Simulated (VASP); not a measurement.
# AlAs (F-43m) in VASP: single point with PBE

Aim: the single point of AlAs with PBE.

Everything below comes from runs of VASP 6.6.1. Logs are shortened: lines on timing, memory, paths and dates and some standing lists are left out, and cuts for length are marked.

### Step 1. The cell of the first run

It takes space group F-43m (No. 216, cubic). The conventional cell has a = 5.661 Å, b = 5.661 Å, c = 5.661 Å, α = 90.00°, β = 90.00°, γ = 90.00°. Al (site symmetry -43m) has 4 As at 2.45 Å within 3.2 Å. Within 3.2 Å of As (site symmetry -43m) lie 4 Al at 2.45 Å.

### Step 2. Single point, PBE

Contents of INCAR:

```
SYSTEM = AlAs
PREC     = Accurate       ! precision mode
ENCUT    = 500            ! plane-wave cutoff, eV
EDIFF    = 1E-6           ! SCF threshold, eV
ISMEAR   = 0              ! smearing method
SIGMA    = 0.02           ! smearing width, eV
LREAL    = .False.        ! projectors in reciprocal space
LASPH    = .True.         ! aspherical terms in the spheres
NELM     = 120            ! most SCF steps
ALGO     = Normal         ! electronic algorithm
ISIF     = 2              ! what is computed and relaxed
LWAVE    = .False.        ! write WAVECAR
LCHARG   = .False.        ! write CHGCAR
GGA      = PE             ! functional
NBANDS   = 46             ! bands
GGA_COMPAT= .False.
```

Contents of KPOINTS:

```
Automatic mesh
0
Gamma
  2 2 2
  0 0 0
```

Contents of POSCAR:

```
AlAs
1.0
    0.0000000000      5.6608000000      5.6608000000
    5.6608000000      0.0000000000      5.6608000000
    5.6608000000      5.6608000000      0.0000000000
Al As
8 8
Direct
    0.0000000000      0.0000000000      0.0000000000
    0.0000000000      0.0000000000      0.5000000000
    0.0000000000      0.5000000000      0.0000000000
    0.0000000000      0.5000000000      0.5000000000
    0.5000000000      0.0000000000      0.0000000000
    0.5000000000      0.0000000000      0.5000000000
    0.5000000000      0.5000000000      0.0000000000
    0.5000000000      0.5000000000      0.5000000000
    0.1250000000      0.1250000000      0.1250000000
    0.1250000000      0.1250000000      0.6250000000
    0.1250000000      0.6250000000      0.1250000000
    0.1250000000      0.6250000000      0.6250000000
    0.6250000000      0.1250000000      0.1250000000
    0.6250000000      0.1250000000      0.6250000000
    0.6250000000      0.6250000000      0.1250000000
    0.6250000000      0.6250000000      0.6250000000
```

Potentials or basis: VASP PAW PBE potentials, release 64 (Al, As).

Command:

```console
$ cat potpaw_PBE.64/Al/POTCAR potpaw_PBE.64/As/POTCAR > POTCAR
$ mpirun -np 1 vasp_std > vasp.out
```

OUTCAR:

```text
SYSTEM = AlAs
   PREC = Accurate
   ENCUT = 500
   EDIFF = 1E-6
   ISMEAR = 0
   LREAL = .False.
   LASPH = .True.
   NELM = 120
   ISIF = 2
   GGA = PE

 ion  position               nearest neighbor table
   1  0.000  0.000  0.000-  10 2.45   9 2.45  11 2.45  13 2.45
   2  0.000  0.000  0.500-   9 2.45  10 2.45  12 2.45  14 2.45
   3  0.000  0.500  0.000-  12 2.45  11 2.45   9 2.45  15 2.45
   4  0.000  0.500  0.500-  11 2.45  10 2.45  12 2.45  16 2.45
   5  0.500  0.000  0.000-  14 2.45  13 2.45   9 2.45  15 2.45
   6  0.500  0.000  0.500-  13 2.45  10 2.45  14 2.45  16 2.45
[... 8 lines left out ...]
  15  0.625  0.625  0.125-   8 2.45   5 2.45   7 2.45   3 2.45
  16  0.625  0.625  0.625-   7 2.45   6 2.45   4 2.45   8 2.45

  LATTYP: Found a face centered cubic cell.
 ALAT       =    11.3216000000

  Lattice vectors:

 A1 = (   0.0000000000,   5.6608000000,   5.6608000000)
 A2 = (   5.6608000000,   0.0000000000,   5.6608000000)
 A3 = (   5.6608000000,   5.6608000000,   0.0000000000)

Analysis of symmetry for initial positions (statically):
=====================================================================
 Subroutine PRICEL returns following result:

  LATTYP: Found a face centered cubic cell.
 ALAT       =     5.6608000000

  Lattice vectors:

 A1 = (   0.0000000000,   2.8304000000,   2.8304000000)
 A2 = (   2.8304000000,   0.0000000000,   2.8304000000)
 A3 = (   2.8304000000,   2.8304000000,   0.0000000000)

   8 primitive cells build up your supercell.

 Routine SETGRP: Setting up the symmetry group for a
 face centered cubic supercell.

 Subroutine GETGRP returns: Found 24 space group operations
 (whereof 24 operations were pure point group operations)
 out of a pool of 48 trial point group operations.

The static configuration has the point symmetry T_d .

Analysis of symmetry for dynamics (positions and initial velocities):
=====================================================================
 Subroutine PRICEL returns following result:

  LATTYP: Found a face centered cubic cell.
 ALAT       =     5.6608000000

  Lattice vectors:

 A1 = (   0.0000000000,   2.8304000000,   2.8304000000)
 A2 = (   2.8304000000,   0.0000000000,   2.8304000000)
 A3 = (   2.8304000000,   2.8304000000,   0.0000000000)

   8 primitive cells build up your supercell.

 Routine SETGRP: Setting up the symmetry group for a
 face centered cubic supercell.

 Subroutine GETGRP returns: Found 24 space group operations
 (whereof 24 operations were pure point group operations)
 out of a pool of 48 trial point group operations.

The dynamic configuration has the point symmetry T_d .

 Subroutine INISYM returns: Found 24 space group operations
 (whereof 24 operations are pure point group operations),
 and found     8 'primitive' translations

----------------------------------------------------------------------------------------

                                     Primitive cell

  volume of cell :      45.3496

  direct lattice vectors                    reciprocal lattice vectors
     0.000000000  2.830400000  2.830400000    -0.176653477  0.176653477  0.176653477
     2.830400000  0.000000000  2.830400000     0.176653477 -0.176653477  0.176653477
     2.830400000  2.830400000  0.000000000     0.176653477  0.176653477 -0.176653477

  length of vectors
     4.002790067  4.002790067  4.002790067     0.305972797  0.305972797  0.305972797

  position of ions in fractional coordinates (direct lattice)
     0.000000000  0.000000000  0.000000000
     0.250000000  0.250000000  0.250000000

  ion indices of the primitive-cell ions
   primitive index   ion index
                 1           1
                 2           9

----------------------------------------------------------------------------------------

 KPOINTS: Automatic mesh

Automatic generation of k-mesh.
 Grid dimensions read from file:
 generate k-points for:    2    2    2

 Generating k-lattice:

  Cartesian coordinates                     Fractional coordinates (reciprocal lattice)
    -0.044163369  0.044163369  0.044163369     0.500000000  0.000000000  0.000000000
     0.044163369 -0.044163369  0.044163369     0.000000000  0.500000000  0.000000000
     0.044163369  0.044163369 -0.044163369     0.000000000  0.000000000  0.500000000

  Length of vectors
     0.076493199  0.076493199  0.076493199

  Shift w.r.t. Gamma in fractional coordinates (k-lattice)
     0.000000000  0.000000000  0.000000000

 Subroutine IBZKPT returns following result:
 ===========================================

 Found      3 irreducible k-points:

 Following reciprocal coordinates:
            Coordinates               Weight
  0.000000  0.000000  0.000000      1.000000
  0.500000  0.000000  0.000000      4.000000
  0.500000  0.500000  0.000000      3.000000
   k-points           NKPTS =      3   k-points in BZ     NKDIM =      3   number of bands    NBANDS=     46
   number of dos      NEDOS =    301   number of ions     NIONS =     16
   total plane-waves  NPLWV = 216000
   dimension x,y,z NGX =    60 NGY =   60 NGZ =   60
   dimension x,y,z NGXF=   120 NGYF=  120 NGZF=  120
   ions per type =               8   8
   NGX,Y,Z   is equivalent  to a cutoff of  12.46, 12.46, 12.46 a.u.
   NGXF,Y,Z  is equivalent  to a cutoff of  24.92, 24.92, 24.92 a.u.
 SYSTEM =  AlAs
   PREC   = accura    normal or accurate (medium, high low for compatibility)
   ISTART =      0    job   : 0-new  1-cont  2-samecut
   ICHARG =      2    charge: 1-file 2-atom 10-const
   ISPIN  =      1    spin polarized calculation?
   LNONCOLLINEAR =      F non collinear calculations
   LSORBIT =      F    spin-orbit coupling
   LASPH  =      T    aspherical Exc in radial PAW
   ENCUT  =  500.0 eV  36.75 Ry    6.06 a.u.  14.60 14.60 14.60*2*pi/ulx,y,z
   NELM   =    120;   NELMIN=  2; NELMDL= -5     # of ELM steps
   EDIFF  = 0.1E-05   stopping-criterion for ELM
   LREAL  =      F    real-space projection
   EDIFFG = 0.1E-04   stopping-criterion for IOM
   NSW    =      0    number of steps for IOM
   IBRION =     -1    ionic relax: 0-MD 1-quasi-New 2-CG
   NFREE  =      0    steps in history (QN), initial steepest desc. (CG)
   ISIF   =      2    stress and relaxation
   ISYM   =      2    0-nonsym 1-usesym 2-fastsym
   POTIM  = 0.5000    time-step for ionic-motion
   TEBEG  =    0.0;   TEEND  =   0.0 temperature during run
   PSTRESS=    0.0 pullay stress
   NELECT =      64.0000    total number of electrons
   NUPDOWN=      -1.0000    fix difference up-down
   EMIN   =  10.00;   EMAX   =-10.00  energy-range for DOS
   EFERMI =   0.00;   METHOD = LEGACY
   ISMEAR =     0;   SIGMA  =   0.02  broadening in eV -4-tet -1-fermi 0-gaus
   EFERMI_NEDOS =   21; number of points for ismear=-14 and -15
   IALGO  =     38    algorithm
   IMIX   =      4    mixing-type and parameters
     AMIX     =   0.40;   BMIX     =  1.00
     AMIX_MAG =   1.60;   BMIX_MAG =  1.00
  volume/ion in A,a.u.               =      22.67       153.02
  Fermi-wavevector in a.u.,A,eV,Ry     =   0.918150  1.735052 11.469706  0.843000
  Thomas-Fermi vector in A             =   2.043199
   LORBIT       =      0    0 simple, 1 ext, 2 COOP (PROOUT), +10 PAW based schemes
   GGA     = PE    functional components
   LHFCALC =     F    Hartree Fock is set to
   AEXX    =    0.0000 exact exchange contribution
   IVDW    =     0    specifies the selected vdW correction
   LEPSILON=     F    determine dielectric tensor
   LRPA    =     F    only Hartree local field effects (RPA)
 non-spin polarized calculation
 Gauss-broadening in eV      SIGMA  =   0.02
  energy-cutoff  :      500.00
  volume of cell :      362.80
 maximum number of plane-waves:      9272
 NGX is ok and might be reduce to    60

 number of electron      63.9999999 magnetization

 Free energy of the ion-electron system (eV)
  ---------------------------------------------------
  ext. energy  EPLUGINS =         0.00000000
  ---------------------------------------------------
  free energy    TOTEN  =       -74.06207506 eV

  energy without entropy =      -74.06207506  energy(sigma->0) =      -74.06207506

 E-fermi :   4.0409     XC(G=0):  -9.0212

 val. band max:        3.9294514705   @ k =   0.0000   0.0000   0.0000
 cond. band min:       5.3398741764   @ k =   0.0000   0.0000   0.0000
 fundamental gap:      1.4104227059
 Fermi energy:         4.0409498627

 k-point     1 :       0.0000    0.0000    0.0000
  band No.  band energies     occupation
      1      -7.9357      2.00000
      2      -6.5071      2.00000
      3      -6.5071      2.00000
      4      -6.5071      2.00000
      5      -6.5071      2.00000
      6      -5.9521      2.00000
[... 36 lines left out ...]
     43       6.2014      0.00000
     44       8.1887      0.00000

 k-point     2 :       0.5000    0.0000    0.0000
  band No.  band energies     occupation
      1      -7.3558      2.00000
      2      -7.3558      2.00000
      3      -6.2750      2.00000
      4      -6.2750      2.00000
      5      -6.2750      2.00000
      6      -6.2750      2.00000
[... 36 lines left out ...]
     43       8.8145      0.00000
     44       8.8146      0.00000

 k-point     3 :       0.5000    0.5000    0.0000
  band No.  band energies     occupation
      1      -7.1556      2.00000
      2      -7.1556      2.00000
      3      -6.5891      2.00000
      4      -6.5891      2.00000
      5      -6.5891      2.00000
      6      -6.5891      2.00000
[... 36 lines left out ...]
     43       9.5594      0.00000
     44       9.5668      0.00000
 [bands above 44 left out]

------------------------ aborting loop because EDIFF is reached ----------------------------------------

  FORCE on cell =-STRESS in cart. coord.  units (eV):
  Direction    XX          YY          ZZ          XY          YZ          ZX
  --------------------------------------------------------------------------------------
  -------------------------------------------------------------------------------------
  Total        6.9386482      6.9386482      6.9386482     -0.0000000     -0.0000000     -0.0000000
  in kB       30.6423466     30.6423466     30.6423466     -0.0000000     -0.0000000     -0.0000000
  external PRESSURE =      30.6423466 kB  Pullay stress =       0.0000000 kB

 VOLUME and BASIS-vectors are now :
 -----------------------------------------------------------------------------
  energy-cutoff  :      500.00
  volume of cell :      362.80
      direct lattice vectors                 reciprocal lattice vectors
     0.000000000  5.660800000  5.660800000    -0.088326738  0.088326738  0.088326738
     5.660800000  0.000000000  5.660800000     0.088326738 -0.088326738  0.088326738
     5.660800000  5.660800000  0.000000000     0.088326738  0.088326738 -0.088326738

 POSITION                                       TOTAL-FORCE (eV/Angst)
 -----------------------------------------------------------------------------------
      0.00000      0.00000      0.00000         0.000000      0.000000      0.000000
      2.83040      2.83040      0.00000         0.000000      0.000000      0.000000
      2.83040      0.00000      2.83040         0.000000      0.000000      0.000000
      5.66080      2.83040      2.83040         0.000000      0.000000      0.000000
      0.00000      2.83040      2.83040         0.000000      0.000000      0.000000
      2.83040      5.66080      2.83040         0.000000      0.000000      0.000000
[... 8 lines left out ...]
      4.24560      4.24560      7.07600        -0.000000     -0.000000     -0.000000
      7.07600      7.07600      7.07600        -0.000000     -0.000000     -0.000000
 -----------------------------------------------------------------------------------
    total drift:                               -0.000000     -0.000000     -0.000000

  FREE ENERGIE OF THE ION-ELECTRON SYSTEM (eV)
  ---------------------------------------------------
  free  energy   TOTEN  =       -74.0620750589 eV

  energy  without entropy=      -74.0620750589  energy(sigma->0) =      -74.06207506
```

Wall time 60 s (1 thread of Intel Xeon Platinum 8488C (Sapphire Rapids), shared host); peak memory 0.47 GiB.

Results:

```yaml
Free_energy: -74.0621 eV
Pressure: 3.1 GPa
Band_gap_on_the_k_mesh: 1.41 eV
```

Levels at points of the mesh, in eV from the valence-band top:
```
           k point  band 29  band 30  band 31  band 32  band 33  band 34  band 35  band 36
(0.00, 0.00, 0.00)    -0.83     0.00     0.00     0.00     1.41     1.41     1.41     2.05
(0.50, 0.00, 0.00)    -0.48    -0.48    -0.48    -0.48     2.54     2.54     2.54     2.54
(0.50, 0.50, 0.00)    -0.90    -0.90    -0.90    -0.90     2.56     2.56     3.38     3.38
```

Caveat: the k points lie up to 0.48 Å⁻¹ apart. PBE gaps usually lie below the measured ones, often by a third to a half.
